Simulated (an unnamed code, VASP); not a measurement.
**Two plane-wave programs on Ag**

INCAR

```
SYSTEM = Ag
PREC = Accurate
ENCUT = 400
EDIFF = 1E-6
ISMEAR = 1
SIGMA = 0.1
LREAL = .False.
LASPH = .True.
NELM = 120
ALGO = Normal
ISIF = 2
LWAVE = .False.
LCHARG = .False.
LDIPOL = .True.
IDIPOL = 3
DIPOL = 0.5 0.5 0.641
GGA = PE
NBANDS = 42
GGA_COMPAT = .False.
NELMDL = -8
```

File KPOINTS:

```
Automatic mesh
0
Gamma
  15 15 1
  0 0 0
```

POSCAR

```
Ag
1.0
    1.4602435423      2.5292160067      0.0000000000
   -2.9204870846      0.0000000000      0.0000000000
    0.0000000000      0.0000000000     33.9796847195
Ag
6
Direct
    0.0000000000      1.0000000000      0.4653120556
    0.6666666667      0.3333333333      0.5349134732
    0.3333333333      0.6666666667      0.6060442297
    0.0000000000      1.0000000000      0.6770058864
    0.6666666667      0.3333333333      0.7476487348
    0.3333333333      0.6666666667      0.8179724473
```

Input for the unnamed code:

```yaml
crystal:
  lattice:
    - [1.4602435423, 2.5292160067, 0.0]
    - [-2.9204870846, 0.0, 0.0]
    - [0.0, 0.0, 33.9796847195]
  atoms:
    - { symbol: Ag, position: [0.0, 1.0, 0.4653120556] }
    - { symbol: Ag, position: [0.6666666667, 0.3333333333, 0.5349134732] }
    - { symbol: Ag, position: [0.3333333333, 0.6666666667, 0.6060442297] }
    - { symbol: Ag, position: [0.0, 1.0, 0.6770058864] }
    - { symbol: Ag, position: [0.6666666667, 0.3333333333, 0.7476487348] }
    - { symbol: Ag, position: [0.3333333333, 0.6666666667, 0.8179724473] }
basis:
  ecutwfc: 420
kpoints:
  mp_grid: { grid: [15, 15, 1] }
hamiltonian:
  xc: pbe
  pseudopotentials: { kind: paw, paw: { folder: soft_1 } }
scf:
  occupations: { method: methfessel_paxton, width: 0.1 }
  n_extra_bands: 10
  max_iter: 160
output:
  forces: true
  eigenvalues: true
  write_density: true
  write_potential: true
  elf: true
  volumetric_format: npy
efield:
  axis: 3
  dipole_correction: true
```

Alike in both runs: task single point; functional PBE; k mesh 15 × 15 × 1; occupations methfessel-paxton of order 1, width 0.1 eV; no spin polarisation.

|  | VASP | unnamed code |
| --- | --- | --- |
| version | VASP 6.6.1 | unnamed code |
| potentials or method | VASP PAW PBE potentials, release 64 (Ag) | scalar-relativistic, plane waves, PAW |
| plane-wave cutoff (eV) | 400 | 420 |
| valence electrons in the cell | 66 | 114 |

|  | VASP | unnamed code | unnamed code less VASP |
| --- | --- | --- | --- |
| gap on the k mesh at the Fermi level (eV) | none | none | - |
| rms of the force components (eV/Å) | 0.038 | 0.040 | +0.0012 |

Atom by atom the forces differ by 0.002 eV/Å (rms over components). A gap of «none» marks a metal or a gap that the smearing closes. VASP's potentials hold 66 valence electrons a cell and the unnamed code's 114, so a difference there can come from the potentials and not from the codes. The unnamed code's warnings: xc potential rough in thin density.

Cost of the runs:

|  | unnamed code | VASP |
| --- | --- | --- |
| wall time | 16 s | not given |
| run on | 4 threads | 1 core |
| processor | Arm Neoverse V1 | Intel Xeon 8259CL |
| launch command | `dft run input.yaml --threads 4 --pin off --max-ram 10240MiB --backend cpu --events-out ev --progress --plain --runs-dir out` | `mpirun -np 1 vasp_std > vasp.out` |

Each run was timed once on a shared host, so it is rough. A time includes anything else that the run computed. The unnamed code was a development build.
